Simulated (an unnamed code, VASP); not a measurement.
# SnO2: VASP beside the unnamed code

INCAR

```
SYSTEM = SnO2
PREC = Accurate
ENCUT = 600
EDIFF = 1E-6
ISMEAR = 0
SIGMA = 0.05
LREAL = .FALSE.
LASPH = .TRUE.
NELM = 120
ALGO = Normal
ISIF = 2
LWAVE = .FALSE.
LCHARG = .FALSE.
GGA = PE
NBANDS = 35
GGA_COMPAT = .FALSE.
```

KPOINTS

```
Automatic mesh
0
G
  6 6 8
  0 0 0
```

The input POSCAR:

```
SnO2
1.0
    4.8277049966      0.0000000000      0.0181038937
    0.0000000000      4.8277049966      0.0000000000
    0.0121424660      0.0000000000      3.2379909407
Sn O
2 4
Direct
    0.0000000000      0.0000000000      0.0000000000
    0.5000000000      0.5000000000      0.5000000000
    0.3066050867      0.3066050867      0.0000000000
    0.1933949133      0.8066050867      0.5000000000
    0.6933949133      0.6933949133      0.0000000000
    0.8066050867      0.1933949133      0.5000000000
```

Input for the unnamed code:

```yaml
crystal:
  lattice:
    - [4.8277049966, 0.0, 0.0181038937]
    - [0.0, 4.8277049966, 0.0]
    - [0.012142466, 0.0, 3.2379909407]
  atoms:
    - { symbol: Sn, position: [0.0, 0.0, 0.0] }
    - { symbol: Sn, position: [0.5, 0.5, 0.5] }
    - { symbol: O, position: [0.3066050867, 0.3066050867, 0.0] }
    - { symbol: O, position: [0.1933949133, 0.8066050867, 0.5] }
    - { symbol: O, position: [0.6933949133, 0.6933949133, 0.0] }
    - { symbol: O, position: [0.8066050867, 0.1933949133, 0.5] }
basis:
  ecutwfc: 420
kpoints:
  mp_grid: { grid: [6, 6, 8] }
hamiltonian:
  xc: pbe
scf:
  occupations: { method: gaussian, width: 0.05 }
  lower_state_search: light
output:
  forces: true
  eigenvalues: true
  stress: true
```

Alike in both runs: task single point; functional PBE; k mesh 6 × 6 × 8; occupations gaussian, width 0.05 eV; no spin polarisation.

|  | VASP | unnamed code |
| --- | --- | --- |
| version | VASP 6.6.1 | unnamed code |
| potentials or method | VASP PAW PBE potentials, release 64 (Sn_d, O) | scalar-relativistic, plane waves, PAW |
| plane-wave cutoff (eV) | 600 | 420 |
| valence electrons in the cell | 52 | 52 |

|  | VASP | unnamed code | unnamed code less VASP |
| --- | --- | --- | --- |
| gap on the k mesh at the Fermi level (eV) | 0.67 | 0.68 | +0.011 |
| pressure (GPa) | 0.4 | 0.0 | -0.43 |
| traceless stress, the component that is largest in VASP (GPa) | -0.74 | -0.73 | +0.010 |
| rms of the force components (eV/Å) | 0.018 | 0.015 | -0.0033 |

Atom by atom the forces differ by 0.008 eV/Å (rms over components).

How long it took:

- unnamed code: 15 s of wall time on 1 thread of an Arm Neoverse V1, started by `dft run input.yaml --threads 1 --pin off --max-ram 2560MiB --backend cpu --events-out ev --progress --plain --runs-dir out`.

Each time is that of a single run on a shared host, so it is rough. A run may also have computed things that aren't shown. The unnamed code was a development build. These times show the scale of the cost.
